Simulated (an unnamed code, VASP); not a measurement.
## One calculation of CoO, two programs

The input INCAR:

```
SYSTEM = CoO
PREC     = Accurate       ! precision mode
ENCUT    = 520            ! plane-wave cutoff, eV
EDIFF    = 1E-6           ! SCF threshold, eV
ISMEAR   = 0              ! smearing method
SIGMA    = 0.1            ! smearing width, eV
LREAL    = .False.        ! projectors in reciprocal space
LASPH    = .True.         ! aspherical terms in the spheres
NELM     = 150            ! most SCF steps
ALGO     = Normal         ! electronic algorithm
ISIF     = 2              ! what is computed and relaxed
LWAVE    = .False.        ! write WAVECAR
LCHARG   = .False.        ! write CHGCAR
ISPIN    = 2              ! spin polarisation
MAGMOM   = 3 -3 0 0       ! initial moments
LORBIT   = 11             ! projections on sites
LMAXMIX  = 4              ! l up to which the mixer works
GGA      = PS             ! functional
NBANDS   = 27             ! bands
```

The input KPOINTS:

```
Automatic mesh
0
Gamma
  16 16 8
  0 0 0
```

The input POSCAR:

```
CoO
1.0
    2.5724609762      0.0000000000      2.5724609762
    0.0000000000      2.5724609762      2.5724609762
    0.0000000000      0.0000000000      5.1449219523
Co O
2 2
Direct
    0.0000000000      1.0000000000      0.0000000000
    0.0000000000      1.0000000000      0.5000000000
    0.5000000000      0.5000000000      0.7500000000
    0.5000000000      0.5000000000      0.2500000000
```

Input for the unnamed code:

```yaml
crystal:
  lattice:
    - [2.5724608895, 0.0, 2.5724608895]
    - [0.0, 2.5724608895, 2.5724608895]
    - [0.0, 0.0, 5.144921779]
  atoms:
    - { symbol: Co, position: [0.0, 0.0, 0.0], spin: 3.0 }
    - { symbol: O, position: [0.5, 0.5, 0.75] }
    - { symbol: Co, position: [0.0, 0.0, 0.5], spin: -3.0 }
    - { symbol: O, position: [0.5, 0.5, 0.25] }
basis:
  ecutwfc: 420
kpoints:
  mp_grid: { grid: [16, 16, 8] }
hamiltonian:
  xc: pbesol
scf:
  occupations: { method: gaussian, width: 0.1 }
  lower_state_search: "off"
output:
  forces: true
  stress: true
  eigenvalues: true
  populations: true
  write_density: true
  write_potential: true
  elf: true
  volumetric_format: npy
magnetization:
  spin_polarized: true
```

Alike in both runs: task single point; functional PBEsol; k mesh 16 × 16 × 8; occupations gaussian, width 0.1 eV; collinear spin.

|  | VASP | unnamed code |
| --- | --- | --- |
| version | VASP 6.6.1 | unnamed code |
| potentials or method | VASP PAW PBE potentials, release 64 (Co, O) | scalar-relativistic, plane waves, PAW |
| plane-wave cutoff (eV) | 520 | 420 |
| valence electrons in the cell | 30 | 46 |

The unnamed code gave:

```
gap on the k mesh at the Fermi level (eV)                     : 0.15
least direct gap on the mesh (eV)                             : 0.25
pressure (GPa)                                                : -1.6
net moment per atom (μB)                                      : 0.00
size of the moment on the site where the two differ most (μB) : 2.27
```

**Question.** What did VASP give for the same quantities?

**Answer.** gap on the k mesh at the Fermi level (eV): 0.14; least direct gap on the mesh (eV): 0.24; pressure (GPa): -2.2; net moment per atom (μB): 0.00; size of the moment on the site where the two differ most (μB): 2.30.

VASP's potentials were made for PBE, not for PBEsol. Site moments also hang on the region over which each program counts them. The functional is the same, so the differences come from potentials, cutoffs and numerics. VASP's potentials hold 30 valence electrons a cell and the unnamed code's 46, so a difference there can come from the potentials and not from the codes.

Cost of the runs:

- unnamed code: 20 s of wall time on 1 thread of an Intel Xeon at 2.5 GHz (Skylake/Cascade Lake), started by `dft run input.yaml --threads 1 --pin off --max-ram 2560MiB --backend cpu --events-out ev --progress --plain --runs-dir out`.

Each time is that of a single run on a shared host, so it is rough. A time includes anything else that the run computed. The unnamed code was a development build. These times show the scale of the cost.
